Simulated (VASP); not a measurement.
# SmO3 (P6/mmm) in VASP: relaxation of cell and atoms with PBE

Aim: the relaxation of cell and atoms of SmO3 with PBE.

Everything below comes from runs of VASP 6.6.1. Logs are shortened: lines on timing, memory, paths and dates and some standing lists are left out, and cuts for length are marked.

## Step 1: The cell of the first run

The structure is hexagonal, space group P6/mmm (No. 191). The conventional cell has a = 4.127 Å, b = 4.127 Å, c = 3.156 Å, α = 90.00°, β = 90.00°, γ = 120.00°. Within 3.4 Å of Sm (site symmetry 6/mmm) lie 12 O at 2.60 Å and 2 Sm at 3.16 Å. Within 2.7 Å of O (site symmetry mmm) lie 4 O at 2.06 Å and 4 Sm at 2.60 Å.

The cell was generated, and may not be a known phase.

## Step 2: Relaxation of cell and atoms, PBE

INCAR

```
SYSTEM = SmO3
PREC     = Accurate       ! precision mode
ENCUT    = 800            ! plane-wave cutoff, eV
EDIFF    = 1E-7           ! SCF threshold, eV
ISMEAR   = 0              ! smearing method
SIGMA    = 0.1            ! smearing width, eV
LREAL    = .FALSE.        ! projectors in reciprocal space
LASPH    = .TRUE.         ! aspherical terms in the spheres
NELM     = 300            ! most SCF steps
ALGO     = All            ! electronic algorithm
ISIF     = 3              ! what is computed and relaxed
LWAVE    = .FALSE.        ! write WAVECAR
LCHARG   = .FALSE.        ! write CHGCAR
GGA      = PE             ! functional
IBRION   = 2              ! ionic algorithm
NSW      = 90             ! ionic steps
EDIFFG   = -0.04          ! ionic threshold
GGA_COMPAT= .FALSE.      
NELMIN   = 4            
LMAXMIX  = 6              ! l up to which the mixer works
ISEARCH  = 1            
KPAR     = 4
```

KPOINTS

```
regular mesh
0
G
  6 6 6
  0 0 0
```

POSCAR

```
SmO3
1.0
    4.1269362784      0.0000000000      0.0000000000
   -2.0634681392      3.5740316569      0.0000000000
    0.0000000000      0.0000000000      3.1563760985
Sm O
1 3
Direct
    0.0000000000      0.0000000000      0.0000000000
    0.5000000000      0.0000000000      0.5000000000
    0.0000000000      0.5000000000      0.5000000000
    0.5000000000      0.5000000000      0.5000000000
```

Potentials or basis: VASP PAW PBE potentials, release 64 (Sm, O).

The run is started by

```console
> cat potpaw_PBE.64/Sm/POTCAR potpaw_PBE.64/O/POTCAR > POTCAR
> mpirun -np 4 vasp_std > vasp.out
```

OUTCAR:

```text
SYSTEM = SmO3
   PREC = Accurate
   ENCUT = 800
   EDIFF = 1E-7
   ISMEAR = 0
   LREAL = .FALSE.
   LASPH = .TRUE.
   NELM = 300
   ISIF = 3
   GGA = PE
   IBRION = 2
   NSW = 90
   EDIFFG = -0.04
   NELMIN = 4

 ion  position               nearest neighbor table
   1  0.000  0.000  0.000-   2 2.60   2 2.60   2 2.60   2 2.60   3 2.60   4 2.60   3 2.60   3 2.60
                             4 2.60   3 2.60   4 2.60   4 2.60
   2  0.500  0.000  0.500-   1 2.60   1 2.60   1 2.60   1 2.60
   3  0.000  0.500  0.500-   1 2.60   1 2.60   1 2.60   1 2.60
   4  0.500  0.500  0.500-   1 2.60   1 2.60   1 2.60   1 2.60

  LATTYP: Found a hexagonal cell.
 ALAT       =     4.1269362784
 C/A-ratio  =     0.7648230759

  Lattice vectors:

 A1 = (   4.1269362784,   0.0000000000,   0.0000000000)
 A2 = (  -2.0634681392,   3.5740316569,   0.0000000000)
 A3 = (   0.0000000000,   0.0000000000,   3.1563760985)

Analysis of symmetry for initial positions (statically):
=====================================================================
 Subroutine PRICEL returns:
 Original cell was already a primitive cell.

 Routine SETGRP: Setting up the symmetry group for a
 hexagonal supercell.

 Subroutine GETGRP returns: Found 24 space group operations
 (whereof 24 operations were pure point group operations)
 out of a pool of 24 trial point group operations.

The static configuration has the point symmetry D_6h.

Analysis of symmetry for dynamics (positions and initial velocities):
=====================================================================
 Subroutine PRICEL returns:
 Original cell was already a primitive cell.

 Routine SETGRP: Setting up the symmetry group for a
 hexagonal supercell.

 Subroutine GETGRP returns: Found 24 space group operations
 (whereof 24 operations were pure point group operations)
 out of a pool of 24 trial point group operations.

The dynamic configuration has the point symmetry D_6h.

 Subroutine INISYM returns: Found 24 space group operations
 (whereof 24 operations are pure point group operations),
 and found     1 'primitive' translations

----------------------------------------------------------------------------------------

                                     Primitive cell

  volume of cell :      46.5559

  direct lattice vectors                    reciprocal lattice vectors
     4.126936278  0.000000000  0.000000000     0.242310502  0.139898033  0.000000000
    -2.063468139  3.574031657  0.000000000     0.000000000  0.279796067  0.000000000
     0.000000000  0.000000000  3.156376099     0.000000000  0.000000000  0.316819026

  length of vectors
     4.126936278  4.126936278  3.156376099     0.279796067  0.279796067  0.316819026

  position of ions in fractional coordinates (direct lattice)
     0.000000000  0.000000000  0.000000000
     0.500000000  0.000000000  0.500000000
     0.000000000  0.500000000  0.500000000
     0.500000000  0.500000000  0.500000000

  ion indices of the primitive-cell ions
   primitive index   ion index
                 1           1
                 2           2
                 3           3
                 4           4

----------------------------------------------------------------------------------------

 KPOINTS: regular mesh

Automatic generation of k-mesh.
 Grid dimensions read from file:
 generate k-points for:    6    6    6

 Generating k-lattice:

  Cartesian coordinates                     Fractional coordinates (reciprocal lattice)
     0.040385084  0.023316339  0.000000000     0.166666667  0.000000000  0.000000000
     0.000000000  0.046632678  0.000000000     0.000000000  0.166666667  0.000000000
     0.000000000  0.000000000  0.052803171     0.000000000  0.000000000  0.166666667

  Length of vectors
     0.046632678  0.046632678  0.052803171

  Shift w.r.t. Gamma in fractional coordinates (k-lattice)
     0.000000000  0.000000000  0.000000000

 Subroutine IBZKPT returns following result:
 ===========================================

 Found     28 irreducible k-points:

 Following reciprocal coordinates:
            Coordinates               Weight
  0.000000  0.000000  0.000000      1.000000
  0.166667  0.000000  0.000000      6.000000
  0.333333  0.000000  0.000000      6.000000
  0.500000  0.000000  0.000000      3.000000
  0.166667  0.166667  0.000000      6.000000
  0.333333  0.166667  0.000000     12.000000
[... 16 lines left out ...]
  0.166667  0.000000  0.500000      6.000000
  0.333333  0.000000  0.500000      6.000000
 [... further k-points ...]
   k-points           NKPTS =     28   k-points in BZ     NKDIM =     28   number of bands    NBANDS=     21
   number of dos      NEDOS =    301   number of ions     NIONS =      4
   total plane-waves  NPLWV =  48000
   dimension x,y,z NGX =    40 NGY =   40 NGZ =   30
   dimension x,y,z NGXF=    80 NGYF=   80 NGZF=   60
   ions per type =               1   3
   NGX,Y,Z   is equivalent  to a cutoff of  16.11, 16.11, 15.80 a.u.
   NGXF,Y,Z  is equivalent  to a cutoff of  32.23, 32.23, 31.60 a.u.
 SYSTEM =  SmO3
   PREC   = accura    normal or accurate (medium, high low for compatibility)
   ISTART =      0    job   : 0-new  1-cont  2-samecut
   ICHARG =      2    charge: 1-file 2-atom 10-const
   ISPIN  =      1    spin polarized calculation?
   LNONCOLLINEAR =      F non collinear calculations
   LSORBIT =      F    spin-orbit coupling
   LASPH  =      T    aspherical Exc in radial PAW
   ENCUT  =  800.0 eV  58.80 Ry    7.67 a.u.   9.52  9.52  7.28*2*pi/ulx,y,z
   NELM   =    300;   NELMIN=  4; NELMDL= -5     # of ELM steps
   EDIFF  = 0.1E-06   stopping-criterion for ELM
   LREAL  =      F    real-space projection
   EDIFFG = -.4E-01   stopping-criterion for IOM
   NSW    =     90    number of steps for IOM
   IBRION =      2    ionic relax: 0-MD 1-quasi-New 2-CG
   NFREE  =      1    steps in history (QN), initial steepest desc. (CG)
   ISIF   =      3    stress and relaxation
   ISYM   =      2    0-nonsym 1-usesym 2-fastsym
   POTIM  = 0.5000    time-step for ionic-motion
   TEBEG  =    0.0;   TEEND  =   0.0 temperature during run
   PSTRESS=    0.0 pullay stress
   NELECT =      34.0000    total number of electrons
   NUPDOWN=      -1.0000    fix difference up-down
   EMIN   =  10.00;   EMAX   =-10.00  energy-range for DOS
   EFERMI =   0.00;   METHOD = LEGACY
   ISMEAR =     0;   SIGMA  =   0.10  broadening in eV -4-tet -1-fermi 0-gaus
   EFERMI_NEDOS =   21; number of points for ismear=-14 and -15
   IALGO  =     58    algorithm
   IMIX   =      4    mixing-type and parameters
     AMIX     =   0.40;   BMIX     =  1.00
     AMIX_MAG =   1.60;   BMIX_MAG =  1.00
  volume/ion in A,a.u.               =      11.64        78.54
  Fermi-wavevector in a.u.,A,eV,Ry     =   1.474267  2.785961 29.571765  2.173463
  Thomas-Fermi vector in A             =   2.589059
   LORBIT       =      0    0 simple, 1 ext, 2 COOP (PROOUT), +10 PAW based schemes
   GGA     = PE    functional components
   LHFCALC =     F    Hartree Fock is set to
   AEXX    =    0.0000 exact exchange contribution
   IVDW    =     0    specifies the selected vdW correction
   LEPSILON=     F    determine dielectric tensor
   LRPA    =     F    only Hartree local field effects (RPA)
 conjugate gradient relaxation of ions
 non-spin polarized calculation
 Gauss-broadening in eV      SIGMA  =   0.10
  energy-cutoff  :      800.00
  volume of cell :       46.56
 maximum number of plane-waves:      2438
 NGX is ok and might be reduce to    40

--------------------------------------- Ionic step        1  -------------------------------------------

 number of electron      34.0000000 magnetization

 Free energy of the ion-electron system (eV)
  ---------------------------------------------------
  ext. energy  EPLUGINS =         0.00000000
  ---------------------------------------------------
  free energy    TOTEN  =       -24.28763519 eV

  energy without entropy =      -24.13628495  energy(sigma->0) =      -24.21196007

------------------------ aborting loop because EDIFF is reached ----------------------------------------

  FORCE on cell =-STRESS in cart. coord.  units (eV):
  Direction    XX          YY          ZZ          XY          YZ          ZX
  --------------------------------------------------------------------------------------
  -------------------------------------------------------------------------------------
  Total       -0.5927757     -0.5927757     -2.0788623      0.0000000     -0.0000000     -0.0000000
  in kB      -20.3998090    -20.3998090    -71.5420535      0.0000000     -0.0000000     -0.0000000
  external PRESSURE =     -37.4472238 kB  Pullay stress =       0.0000000 kB

 VOLUME and BASIS-vectors are now :
 -----------------------------------------------------------------------------
  energy-cutoff  :      800.00
  volume of cell :       46.56
      direct lattice vectors                 reciprocal lattice vectors
     4.126936278  0.000000000  0.000000000     0.242310502  0.139898033  0.000000000
    -2.063468139  3.574031657  0.000000000     0.000000000  0.279796067  0.000000000
     0.000000000  0.000000000  3.156376099     0.000000000  0.000000000  0.316819026
[... 115 lines left out ...]
 POSITION                                       TOTAL-FORCE (eV/Angst)
 -----------------------------------------------------------------------------------
      2.05886      3.56605      3.06200         0.000000     -0.000000      0.000000
      2.05886     -0.00000      1.53100        -0.000000     -0.000000      0.000000
      3.08829      1.78303      1.53100        -0.000000      0.000000      0.000000
      1.02943      1.78303      1.53100        -0.000000     -0.000000      0.000000
 -----------------------------------------------------------------------------------
    total drift:                               -0.000000      0.000000     -0.000000

  FREE ENERGIE OF THE ION-ELECTRON SYSTEM (eV)
  ---------------------------------------------------
  free  energy   TOTEN  =       -24.3199064008 eV

  energy  without entropy=      -24.1714242716  energy(sigma->0) =      -24.24566534

--------------------------------------- Ionic step        5  -------------------------------------------

 number of electron      34.0000009 magnetization

 Free energy of the ion-electron system (eV)
  ---------------------------------------------------
  ext. energy  EPLUGINS =         0.00000000
  ---------------------------------------------------
  free energy    TOTEN  =       -24.32020683 eV

  energy without entropy =      -24.17210429  energy(sigma->0) =      -24.24615556

 E-fermi :   4.1171     XC(G=0): -11.8190

 val. band max:        4.1167754890   @ k =   0.3333   0.0000   0.3333
 cond. band min:       4.1223008903   @ k =   0.0000   0.0000   0.3333
 fundamental gap:      0.0055254013
 Fermi energy:         4.1171201534

 k-point     1 :       0.0000    0.0000    0.0000
  band No.  band energies     occupation
      1     -35.1758      2.00000
      2     -16.2822      2.00000
      3     -14.7029      2.00000
      4     -14.7029      2.00000
      5     -14.0023      2.00000
      6     -12.3526      2.00000
[... 13 lines left out ...]
     20       4.4646      0.00000
     21       4.6300      0.00000
[... 529 lines left out ...]
 k-point    24 :       0.3333    0.0000    0.5000
  band No.  band energies     occupation
      1     -34.9226      2.00000
      2     -17.0144      2.00000
      3     -14.5869      2.00000
      4     -14.5299      2.00000
      5     -14.3535      2.00000
      6     -12.9980      2.00000
[... 13 lines left out ...]
     20       4.3142      0.00531
     21       4.4853      0.00000

 [... further k-points ...]

------------------------ aborting loop because EDIFF is reached ----------------------------------------

  FORCE on cell =-STRESS in cart. coord.  units (eV):
  Direction    XX          YY          ZZ          XY          YZ          ZX
  --------------------------------------------------------------------------------------
  -------------------------------------------------------------------------------------
  Total       -0.0028010     -0.0028010     -0.0054620     -0.0000000     -0.0000000      0.0000000
  in kB       -0.0999188     -0.0999188     -0.1948436     -0.0000000     -0.0000000      0.0000000
  external PRESSURE =      -0.1315604 kB  Pullay stress =       0.0000000 kB

 VOLUME and BASIS-vectors are now :
 -----------------------------------------------------------------------------
  energy-cutoff  :      800.00
  volume of cell :       44.91
      direct lattice vectors                 reciprocal lattice vectors
     4.112367454  0.000000000 -0.000000000     0.243168932  0.140393648  0.000000000
    -2.056183727  3.561414685  0.000000000    -0.000000000  0.280787296  0.000000000
     0.000000000 -0.000000000  3.066639825     0.000000000  0.000000000  0.326089811

 POSITION                                       TOTAL-FORCE (eV/Angst)
 -----------------------------------------------------------------------------------
      0.00000      0.00000      0.00000        -0.000000     -0.000000      0.000000
      2.05618     -0.00000      1.53332         0.000000      0.000000      0.000000
     -1.02809      1.78071      1.53332         0.000000     -0.000000      0.000000
      1.02809      1.78071      1.53332        -0.000000      0.000000      0.000000
 -----------------------------------------------------------------------------------
    total drift:                               -0.000000      0.000000     -0.000000

  FREE ENERGIE OF THE ION-ELECTRON SYSTEM (eV)
  ---------------------------------------------------
  free  energy   TOTEN  =       -24.3202068280 eV

  energy  without entropy=      -24.1721094302  energy(sigma->0) =      -24.24615813

 reached required accuracy - stopping structural energy minimisation
```

Wall time 11 min (4 MPI ranks of AMD EPYC 7R43 (Zen 3), shared host); peak memory 0.26 GiB.

Results:

```
Free energy                           : -24.3202 eV
Relaxed volume                        : 11.23 Å³/atom
Relaxed cell                          : a = 4.112 Å, b = 4.112 Å, c = 3.067 Å, α = 90.00°, β = 90.00°, γ = 120.00°
Space group after relaxing (to 0.1 Å) : P6/mmm (No. 191)
Energy gained by relaxing             : 8.1 meV/atom
Ionic steps                           : 5
Pressure after relaxing               : 0.0 GPa
Band gap on the k mesh                : zero (bands 17 and 18 overlap by 0.15 eV)
```

Step by step:
| step | energy change (eV) | largest force (eV/Å) | pressure (GPa) | volume (Å³) |
| --- | --- | --- | --- | --- |
| 1 | 0.0000 | 0.0000 | -3.74 | 46.56 |
| 2 | -0.0304 | 0.0000 | 0.89 | 44.74 |
| 3 | -0.0305 | 0.0000 | 0.78 | 44.78 |
| 4 | -0.0323 | 0.0000 | -0.30 | 44.96 |
| 5 | -0.0326 | 0.0000 | -0.01 | 44.91 |

Final structure:
```
CELL_PARAMETERS angstrom
4.11237 0.00000 0.00000
-2.05618 3.56141 0.00000
0.00000 0.00000 3.06664
ATOMIC_POSITIONS crystal
Sm 0.00000 0.00000 0.00000
O 0.50000 0.00000 0.50000
O 0.00000 0.50000 0.50000
O 0.50000 0.50000 0.50000
```

Levels at points of the mesh, in eV from the Fermi level:
| k point | band 14 | band 15 | band 16 | band 17 | band 18 | band 19 | band 20 | band 21 |
| --- | --- | --- | --- | --- | --- | --- | --- | --- |
| (0.00, 0.00, 0.00) | -0.31 | -0.02 | 0.08 | 0.08 | 0.31 | 0.35 | 0.35 | 0.51 |
| (0.50, 0.00, 0.00) | -2.17 | -1.58 | -0.15 | -0.09 | 0.01 | 0.03 | 0.11 | 0.32 |
| (0.00, 0.00, 0.50) | -0.21 | -0.13 | -0.09 | -0.09 | 0.20 | 0.20 | 0.22 | 0.50 |
| (0.50, 0.00, 0.50) | -2.34 | -1.94 | -0.19 | -0.05 | 0.03 | 0.18 | 0.20 | 0.31 |

Caveat: spin-orbit coupling is left out, which moves the levels of the heavy elements; the run has no spin polarisation; semilocal functionals describe open f shells poorly, which spoils levels, moments and volumes.
